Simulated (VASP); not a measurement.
# GaMoS2N (an interface model) in VASP: single point with PBEsol+D3(BJ)

Aim: the single point of GaMoS2N (an interface model) with PBEsol+D3(BJ).

All numbers are computed with VASP 6.6.1; they aren't measurements. Logs are shortened: lines on timing, memory, paths and dates and some standing lists are left out, and cuts for length are marked.

### Step 1. The cell of the first run

The cell holds layers of an interface, 5 atoms: a = 3.148 Å, b = 3.148 Å, c = 21.320 Å, α = 90.00°, β = 90.00°, γ = 120.00°.

### Step 2. Single point, PBEsol+D3(BJ)

Contents of INCAR:

```
ALGO = Normal ; DIPOL = 0.5 0.5 0.514
EDIFF = 1E-6 ; ENCUT = 520
GGA = PS ; GGA_COMPAT = F
IDIPOL = 3 ; ISIF = 2
ISMEAR = 0 ; IVDW = 12
LASPH = T ; LCHARG = F
LDIPOL = T ; LREAL = F
LWAVE = F ; NBANDS = 30
NELM = 120 ; NELMDL = -8
PREC = Accurate ; SIGMA = 0.04
```

Contents of KPOINTS:

```
k-points
0
Gamma
  12 12 1
```

Contents of POSCAR:

```
GaMoS2N
1.0
    3.1477925261      0.0000000000      0.0000000000
   -1.5738962631      2.7260682935      0.0000000000
    0.0000000000      0.0000000000     21.3200000000
S Mo Ga N
2 1 1 1
Direct
    0.6666666667      0.3333333333      0.3577494633
    0.6666666667      0.3333333333      0.5033993876
    0.3333333333      0.6666666667      0.4306157109
    0.3333333333      0.6666666667      0.6388484909
    0.0000000000      0.0000000000      0.6406815064
```

Potentials or basis: VASP PAW PBE potentials, release 64 (S, Mo_sv, Ga_d, N).

Launch:

```
$ cat potpaw_PBE.64/S/POTCAR potpaw_PBE.64/Mo_sv/POTCAR potpaw_PBE.64/Ga_d/POTCAR potpaw_PBE.64/N/POTCAR > POTCAR
$ mpirun -np 1 vasp_std > vasp.out
```

OUTCAR:

```text
EDIFF = 1E-6
   ENCUT = 520
   GGA = PS
   ISIF = 2
   ISMEAR = 0
   IVDW = 12
   LASPH = T
   LREAL = F
   NELM = 120
   NELMDL = -8
   PREC = Accurate
 IVDW          = 12

 ion  position               nearest neighbor table
   1  0.667  0.333  0.358-   3 2.39   3 2.39   3 2.39
   2  0.667  0.333  0.503-   3 2.39   3 2.39   3 2.39
   3  0.333  0.667  0.431-   2 2.39   2 2.39   2 2.39   1 2.39   1 2.39   1 2.39
   4  0.333  0.667  0.639-   5 1.82   5 1.82   5 1.82
   5  0.000  0.000  0.641-   4 1.82   4 1.82   4 1.82

  LATTYP: Found a hexagonal cell.
 ALAT       =     3.1477925261
 C/A-ratio  =     6.7730003878

  Lattice vectors:

 A1 = (   3.1477925261,   0.0000000000,   0.0000000000)
 A2 = (  -1.5738962631,   2.7260682935,   0.0000000000)
 A3 = (   0.0000000000,   0.0000000000,  21.3200000000)

Analysis of symmetry for initial positions (statically):
=====================================================================
 Subroutine PRICEL returns:
 Original cell was already a primitive cell.

 Routine SETGRP: Setting up the symmetry group for a
 hexagonal supercell.

 Subroutine GETGRP returns: Found  6 space group operations
 (whereof  6 operations were pure point group operations)
 out of a pool of 24 trial point group operations.

The static configuration has the point symmetry C_3v.

Analysis of symmetry for dynamics (positions and initial velocities):
=====================================================================
 Subroutine PRICEL returns:
 Original cell was already a primitive cell.

 Routine SETGRP: Setting up the symmetry group for a
 hexagonal supercell.

 Subroutine GETGRP returns: Found  6 space group operations
 (whereof  6 operations were pure point group operations)
 out of a pool of 24 trial point group operations.

The dynamic configuration has the point symmetry C_3v.

 Subroutine INISYM returns: Found  6 space group operations
 (whereof  6 operations are pure point group operations),
 and found     1 'primitive' translations

----------------------------------------------------------------------------------------

                                     Primitive cell

  volume of cell :     182.9490

  direct lattice vectors                    reciprocal lattice vectors
     3.147792526  0.000000000  0.000000000     0.317682945  0.183414334  0.000000000
    -1.573896263  2.726068294  0.000000000     0.000000000  0.366828668  0.000000000
     0.000000000  0.000000000 21.320000000     0.000000000  0.000000000  0.046904315

  length of vectors
     3.147792526  3.147792526 21.320000000     0.366828668  0.366828668  0.046904315

  position of ions in fractional coordinates (direct lattice)
     0.666666667  0.333333333  0.357749463
     0.666666667  0.333333333  0.503399388
     0.333333333  0.666666667  0.430615711
     0.333333333  0.666666667  0.638848491
     0.000000000  0.000000000  0.640681506

  ion indices of the primitive-cell ions
   primitive index   ion index
                 1           1
                 2           2
                 3           3
                 4           4
                 5           5

----------------------------------------------------------------------------------------

 KPOINTS: k-points

Automatic generation of k-mesh.
 Grid dimensions read from file:
 generate k-points for:   12   12    1

 Generating k-lattice:

  Cartesian coordinates                     Fractional coordinates (reciprocal lattice)
     0.026473579  0.015284528  0.000000000     0.083333333 -0.000000000  0.000000000
     0.000000000  0.030569056  0.000000000     0.000000000  0.083333333  0.000000000
     0.000000000  0.000000000  0.046904315     0.000000000  0.000000000  1.000000000

  Length of vectors
     0.030569056  0.030569056  0.046904315

  Shift w.r.t. Gamma in fractional coordinates (k-lattice)
     0.000000000  0.000000000  0.000000000

 Subroutine IBZKPT returns following result:
 ===========================================

 Found     19 irreducible k-points:

 Following reciprocal coordinates:
            Coordinates               Weight
  0.000000  0.000000  0.000000      1.000000
  0.083333 -0.000000  0.000000      6.000000
  0.166667  0.000000  0.000000      6.000000
  0.250000  0.000000  0.000000      6.000000
  0.333333  0.000000  0.000000      6.000000
  0.416667  0.000000  0.000000      6.000000
[... 11 lines left out ...]
  0.333333  0.250000  0.000000     12.000000
  0.333333  0.333333  0.000000      2.000000
   k-points           NKPTS =     19   k-points in BZ     NKDIM =     19   number of bands    NBANDS=     30
   number of dos      NEDOS =    301   number of ions     NIONS =      5
   total plane-waves  NPLWV =  92160
   dimension x,y,z NGX =    24 NGY =   24 NGZ =  160
   dimension x,y,z NGXF=    48 NGYF=   48 NGZF=  320
   ions per type =               2   1   1   1
   NGX,Y,Z   is equivalent  to a cutoff of  12.68, 12.68, 12.48 a.u.
   NGXF,Y,Z  is equivalent  to a cutoff of  25.35, 25.35, 24.95 a.u.
 SYSTEM =  unknown system
   PREC   = accura    normal or accurate (medium, high low for compatibility)
   ISTART =      0    job   : 0-new  1-cont  2-samecut
   ICHARG =      2    charge: 1-file 2-atom 10-const
   ISPIN  =      1    spin polarized calculation?
   LNONCOLLINEAR =      F non collinear calculations
   LSORBIT =      F    spin-orbit coupling
   LASPH  =      T    aspherical Exc in radial PAW
   ENCUT  =  520.0 eV  38.22 Ry    6.18 a.u.   5.85  5.85 39.64*2*pi/ulx,y,z
   NELM   =    120;   NELMIN=  2; NELMDL= -8     # of ELM steps
   EDIFF  = 0.1E-05   stopping-criterion for ELM
   LREAL  =      F    real-space projection
   EDIFFG = 0.1E-04   stopping-criterion for IOM
   NSW    =      0    number of steps for IOM
   IBRION =     -1    ionic relax: 0-MD 1-quasi-New 2-CG
   NFREE  =      0    steps in history (QN), initial steepest desc. (CG)
   ISIF   =      2    stress and relaxation
   ISYM   =      2    0-nonsym 1-usesym 2-fastsym
   POTIM  = 0.5000    time-step for ionic-motion
   TEBEG  =    0.0;   TEEND  =   0.0 temperature during run
   PSTRESS=    0.0 pullay stress
   NELECT =      44.0000    total number of electrons
   NUPDOWN=      -1.0000    fix difference up-down
   EMIN   =  10.00;   EMAX   =-10.00  energy-range for DOS
   EFERMI =   0.00;   METHOD = LEGACY
   ISMEAR =     0;   SIGMA  =   0.04  broadening in eV -4-tet -1-fermi 0-gaus
   EFERMI_NEDOS =   21; number of points for ismear=-14 and -15
   IALGO  =     38    algorithm
   IMIX   =      4    mixing-type and parameters
     AMIX     =   0.40;   BMIX     =  1.00
     AMIX_MAG =   1.60;   BMIX_MAG =  1.00
  volume/ion in A,a.u.               =      36.59       246.92
  Fermi-wavevector in a.u.,A,eV,Ry     =   1.018081  1.923894 14.102291  1.036489
  Thomas-Fermi vector in A             =   2.151518
   LORBIT       =      0    0 simple, 1 ext, 2 COOP (PROOUT), +10 PAW based schemes
   GGA     = PS    functional components
   LHFCALC =     F    Hartree Fock is set to
   AEXX    =    0.0000 exact exchange contribution
   IVDW    =    12    specifies the selected vdW correction
   LEPSILON=     F    determine dielectric tensor
   LRPA    =     F    only Hartree local field effects (RPA)
 non-spin polarized calculation
 Gauss-broadening in eV      SIGMA  =   0.04
  energy-cutoff  :      520.00
  volume of cell :      182.95
 maximum number of plane-waves:      4956
 NGX is ok and might be reduce to    24
   NGX = 11   NGY = 11   NGZ = 79

 dipolmoment           0.000000      0.000000      0.001183 electrons x Angstroem

 number of electron      44.0000012 magnetization

 dipolmoment           0.000000      0.000000     -0.009947 electrons x Angstroem

 Free energy of the ion-electron system (eV)
  ---------------------------------------------------
  ext. energy  EPLUGINS =         0.00000000
  ---------------------------------------------------
  free energy    TOTEN  =       -35.70319822 eV

  energy without entropy =      -35.70319822  energy(sigma->0) =      -35.70319822

 E-fermi :  -0.2929     XC(G=0):  -5.2139

 val. band max:       -0.6127118577   @ k =   0.3333   0.3333   0.0000
 cond. band min:       0.8964760001   @ k =   0.3333   0.3333   0.0000
 fundamental gap:      1.5091878578
 Fermi energy:        -0.2929214402

 k-point     1 :       0.0000    0.0000    0.0000
  band No.  band energies     occupation
      1     -61.5652      2.00000
      2     -35.7763      2.00000
      3     -35.5204      2.00000
      4     -35.5204      2.00000
      5     -16.1608      2.00000
      6     -15.1198      2.00000
[... 22 lines left out ...]
     29       4.7547      0.00000
     30       5.4536      0.00000

 k-point     2 :       0.0833   -0.0000    0.0000
  band No.  band energies     occupation
      1     -61.5623      2.00000
      2     -35.7705      2.00000
      3     -35.5497      2.00000
      4     -35.5270      2.00000
      5     -16.0980      2.00000
      6     -15.0122      2.00000
[... 22 lines left out ...]
     29       4.9237      0.00000
     30       5.8391      0.00000

 k-point     3 :       0.1667    0.0000    0.0000
  band No.  band energies     occupation
      1     -61.5542      2.00000
      2     -35.7547      2.00000
      3     -35.6291      2.00000
      4     -35.5450      2.00000
      5     -15.9293      2.00000
      6     -14.7059      2.00000
[... 22 lines left out ...]
     29       5.3286      0.00000
     30       6.1776      0.00000

 k-point     4 :       0.2500    0.0000    0.0000
  band No.  band energies     occupation
      1     -61.5432      2.00000
      2     -35.7361      2.00000
      3     -35.7330      2.00000
      4     -35.5696      2.00000
      5     -15.7132      2.00000
      6     -14.2515      2.00000
[... 451 lines left out ...]
     29       7.0181      0.00000
     30       7.6312      0.00000

 k-point    18 :       0.3333    0.2500    0.0000
  band No.  band energies     occupation
      1     -61.5169      2.00000
      2     -35.8723      2.00000
      3     -35.7418      2.00000
      4     -35.6814      2.00000
      5     -15.2946      2.00000
      6     -13.8285      2.00000
[... 22 lines left out ...]
     29       6.8772      0.00000
     30       7.7266      0.00000

 k-point    19 :       0.3333    0.3333    0.0000
  band No.  band energies     occupation
      1     -61.5154      2.00000
      2     -35.8409      2.00000
      3     -35.7911      2.00000
      4     -35.6785      2.00000
      5     -15.2719      2.00000
      6     -13.8287      2.00000
[... 22 lines left out ...]
     29       6.7737      0.00000
     30       7.6505      0.00000

------------------------ aborting loop because EDIFF is reached ----------------------------------------

 vacuum level on the upper side and lower side of the slab       (xc-potential included)        -0.110         0.091

 Edisp (eV)   -1.17281

 E8    (eV) :    -0.7608

  FORCE on cell =-STRESS in cart. coord.  units (eV):
  Direction    XX          YY          ZZ          XY          YZ          ZX
  --------------------------------------------------------------------------------------
  -------------------------------------------------------------------------------------
  Total       0.11392     0.11392    -0.03791    -0.00000     0.00000     0.00000
  in kB       0.99765     0.99765    -0.33199    -0.00000     0.00000     0.00000
  external pressure =        0.55 kB  Pullay stress =        0.00 kB

 VOLUME and BASIS-vectors are now :
 -----------------------------------------------------------------------------
  energy-cutoff  :      520.00
  volume of cell :      182.95
      direct lattice vectors                 reciprocal lattice vectors
     3.147792526  0.000000000  0.000000000     0.317682945  0.183414334  0.000000000
    -1.573896263  2.726068294  0.000000000     0.000000000  0.366828668  0.000000000
     0.000000000  0.000000000 21.320000000     0.000000000  0.000000000  0.046904315

 POSITION                                       TOTAL-FORCE (eV/Angst)
 -----------------------------------------------------------------------------------
      1.57390      0.90869      7.62722         0.000000     -0.000000      0.001342
      1.57390      0.90869     10.73247         0.000000      0.000000     -0.003285
     -0.00000      1.81738      9.18073         0.000000     -0.000000     -0.002361
     -0.00000      1.81738     13.62025         0.000000     -0.000000      0.009521
      0.00000      0.00000     13.65933        -0.000000     -0.000000     -0.005217
 -----------------------------------------------------------------------------------
    total drift:                               -0.000004      0.000004      0.000267

  FREE ENERGIE OF THE ION-ELECTRON SYSTEM (eV)
  ---------------------------------------------------
  free  energy   TOTEN  =       -36.8760131184 eV

  energy  without entropy=      -36.8760131184  energy(sigma->0) =      -36.87601312

 vacuum level on the upper side and lower side of the slab         4.878         5.086
```

Wall time 3.6 min (1 thread of Intel Xeon (Emerald Rapids), shared host); peak memory 0.37 GiB.

Results:

```
Free energy                : -36.8760 eV
Largest force              : 0.010 eV/Å
Band gap on the k mesh     : 1.51 eV
Dispersion energy per atom : -0.235 eV
```

Forces in eV/Å, atoms in the order of the input:
```
S    0.000  0.000  0.001
S    0.000  0.000 -0.003
Mo   0.000  0.000 -0.002
Ga   0.000  0.000  0.010
N    0.000  0.000 -0.005
```

Caveat: the PAW data sets were made with another functional, which shifts forces and pressure a little.
